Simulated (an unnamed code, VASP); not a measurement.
## KF in VASP and in the unnamed code

```
K F
1.0
     3.69130    0.00000    0.00000
    -1.84565    3.19676    0.00000
     0.00000    0.00000    3.36199
K F
1 1
Direct
  0.33333 0.66667 0.50000
  0.66667 0.33333 0.00000
```

Alike in both runs: functional PBE; k mesh 6 × 6 × 8; occupations gaussian, width 0.02 eV; no spin polarisation.

The unnamed code relaxed the structure, and its values are those at the end. VASP's run is a single point on that final structure, the one shown.

|  | VASP | unnamed code |
| --- | --- | --- |
| version | VASP 6.6.1 | unnamed code |
| potentials or method | VASP PAW PBE potentials, release 64 (K_sv, F) | scalar-relativistic, plane waves, PAW |
| plane-wave cutoff (eV) | 520 | 420 |
| valence electrons in the cell | 16 | 16 |

|  | VASP | unnamed code | unnamed code less VASP |
| --- | --- | --- | --- |
| gap on the k mesh at the Fermi level (eV) | 5.64 | 5.65 | +0.013 |
| least direct gap on the mesh (eV) | 5.64 | 5.65 | +0.013 |
| pressure (GPa) | 0.0 | 0.0 | -0.01 |

How long it took:

|  | VASP | unnamed code |
| --- | --- | --- |
| wall time | not given | 1.8 s |
| run on | 1 core | 1 thread |
| processor | Intel Xeon Platinum 8488C (Sapphire Rapids) | Intel Xeon 6975P-C (Granite Rapids) |
| launch command | `mpirun -np 1 vasp_std > vasp.out` | `dft run input.yaml --threads 1 --pin off --max-ram 2560MiB --backend cpu --events-out ev --progress --plain --runs-dir out` |

Each time is that of a single run on a shared host, so it is rough. The unnamed code's time covers its whole relaxation, of 2 steps. The unnamed code was a development build. These times show the scale of the cost.
